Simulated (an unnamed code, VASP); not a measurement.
## ZrC in VASP and in the unnamed code

File INCAR:

```
SYSTEM = ZrC
  PREC = Accurate
  ENCUT = 600
  EDIFF = 1E-6
  ISMEAR = 0
  SIGMA = 0.1
  LREAL = .FALSE.
  LASPH = .TRUE.
  NELM = 120
  ALGO = Normal
  ISIF = 2
  LWAVE = .FALSE.
  LCHARG = .FALSE.
  GGA = PS
  NBANDS = 15
  GGA_COMPAT = .FALSE.
```

Contents of KPOINTS:

```
Automatic mesh
0
G
  6 6 6
  0 0 0
```

Contents of POSCAR:

```
ZrC
1.0
    0.0000000000      2.3650000000      2.3650000000
    2.3650000000      0.0000000000      2.3650000000
    2.3650000000      2.3650000000      0.0000000000
Zr C
1 1
Direct
    0.0000000000      0.0000000000      0.0000000000
    0.5000000000      0.5000000000      0.5000000000
```

Input for the unnamed code:

```yaml
crystal:
  lattice:
    - [0.0, 2.365, 2.365]
    - [2.365, 0.0, 2.365]
    - [2.365, 2.365, 0.0]
  atoms:
    - { symbol: Zr, position: [0.0, 0.0, 0.0] }
    - { symbol: C, position: [0.5, 0.5, 0.5] }
basis:
  ecutwfc: 420
kpoints:
  mp_grid: { grid: [6, 6, 6] }
hamiltonian:
  xc: pbesol
scf:
  occupations: { method: gaussian, width: 0.1 }
output:
  forces: true
  stress: true
  eigenvalues: true
```

Alike in both runs: task single point; functional PBEsol; k mesh 6 × 6 × 6; occupations gaussian, width 0.1 eV; no spin polarisation.

```csv
,VASP,unnamed code
version,VASP 6.6.1,unnamed code
potentials or method,"VASP PAW PBE potentials, release 64 (Zr_sv, C)","scalar-relativistic, plane waves, PAW"
plane-wave cutoff (eV),600,420
valence electrons in the cell,16,16
```

```tsv
	VASP	unnamed code	unnamed code less VASP
gap on the k mesh at the Fermi level (eV)	none	none	-
pressure (GPa)	-8.1	-8.4	-0.28
```

VASP's potentials were made for PBE, not for PBEsol. A gap of «none» marks a metal or a gap that the smearing closes.

The k mesh is coarse, so the values compare programs but aren't converged.

Run times:

|  | VASP | unnamed code |
| --- | --- | --- |
| wall time | not given | 1.2 s |
| run on | 1 core | 1 thread |
| processor | Intel Xeon 8259CL | Arm Neoverse V1 |
| launch command | `mpirun -np 1 vasp_std > vasp.out` | `dft run input.yaml --threads 1 --pin off --max-ram 2560MiB --backend cpu --events-out ev --progress --plain --runs-dir out` |

Each run was timed once on a shared host, so it is rough. A time includes anything else that the run computed. The unnamed code was a development build. These times show the scale of the cost.
